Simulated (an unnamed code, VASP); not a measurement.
# One calculation of InP, two programs

File POSCAR:

```
InP
1.0
    0.0000000000      2.7688340000      2.7688340000
    2.7688340000      0.0000000000      2.7688340000
    2.7688340000      2.7688340000      0.0000000000
In P
1 1
Direct
    0.0000000000      0.0000000000      0.0000000000
    0.5000000000      0.5000000000      0.5000000000
```

INCAR.step1

```
ALGO     = Normal         # electronic algorithm
EDIFF    = 1E-5           # SCF threshold, eV
ENCUT    = 520            # plane-wave cutoff, eV
GGA      = PE             # functional
ISIF     = 2              # what is computed and relaxed
ISMEAR   = -1             # smearing method
LASPH    = True           # aspherical terms in the spheres
LREAL    = False          # projectors in reciprocal space
LWAVE    = True           # write WAVECAR
NBANDS   = 16             # bands
NELM     = 100            # most SCF steps
PREC     = Accurate       # precision mode
SIGMA    = 0.05           # smearing width, eV
```

File INCAR.step2:

```
AEXX     = 0.25           # exact-exchange fraction
ALGO     = Normal         # electronic algorithm
EDIFF    = 1E-6           # SCF threshold, eV
ENCUT    = 520            # plane-wave cutoff, eV
GGA      = PE             # functional
ISIF     = 2              # what is computed and relaxed
ISMEAR   = -1             # smearing method
ISTART   = 1            
LASPH    = True           # aspherical terms in the spheres
LCHARG   = True           # write CHGCAR
LELF     = True           # ELF
LHFCALC  = True           # exact exchange
LREAL    = False          # projectors in reciprocal space
LVHAR    = True         
LWAVE    = False          # write WAVECAR
NBANDS   = 16             # bands
NELM     = 100            # most SCF steps
PREC     = Accurate       # precision mode
PRECFOCK = Normal       
SIGMA    = 0.05           # smearing width, eV
```

KPOINTS

```
k-points
0
Gamma
  4 4 4
```

Contents of input:

```
crystal:
  lattice:
    - [0.0, 2.768834, 2.768834]
    - [2.768834, 0.0, 2.768834]
    - [2.768834, 2.768834, 0.0]
  atoms:
    - { symbol: In, position: [0.0, 0.0, 0.0] }
    - { symbol: P, position: [0.5, 0.5, 0.5] }
hamiltonian:
  xc: pbe0
  pseudopotentials: { kind: paw }
kpoints:
  mp_grid: { grid: [4, 4, 4] }
scf:
  occupations: { method: fermi_dirac, width: 0.05 }
output:
  forces: true
  stress: true
  eigenvalues: true
  write_density: true
  write_potential: true
  elf: true
  volumetric_format: npy
```

Alike in both runs: task single point; functional PBE0; k mesh 4 × 4 × 4; occupations fermi-dirac, width 0.05 eV; no spin polarisation.

|  | VASP | unnamed code |
| --- | --- | --- |
| version | VASP 6.6.1 | unnamed code |
| potentials or method | VASP PAW PBE potentials, release 64 (In_d, P) | unnamed-code PAW |
| plane-wave cutoff (eV) | 520 | 420 |
| valence electrons in the cell | 18 | 18 |

```csv
,VASP,unnamed code,unnamed code less VASP
gap on the k mesh at the Fermi level (eV),none,none,-
pressure (GPa),-2.9,-2.7,+0.17
```

A gap of «none» marks a metal or a gap that the smearing closes. The functional is the same, so the differences come from potentials, cutoffs and numerics.

The k mesh is coarse, so the values compare programs but aren't converged.

How long it took:

|  | VASP | unnamed code |
| --- | --- | --- |
| wall time | not given | 7.7 s |
| run on | 1 core | 2 threads |
| processor | Intel Xeon Platinum 8259CL (Skylake/Cascade Lake) | AMD EPYC 7R13 (Zen 3) |
| GPUs | none | 1 NVIDIA H100 GPU |
| launch command | `mpirun -np 1 vasp_std > vasp.out` | not recorded |

Each run was timed once on a shared host, so it is rough. A time includes anything else that the run computed. The unnamed code was a development build.
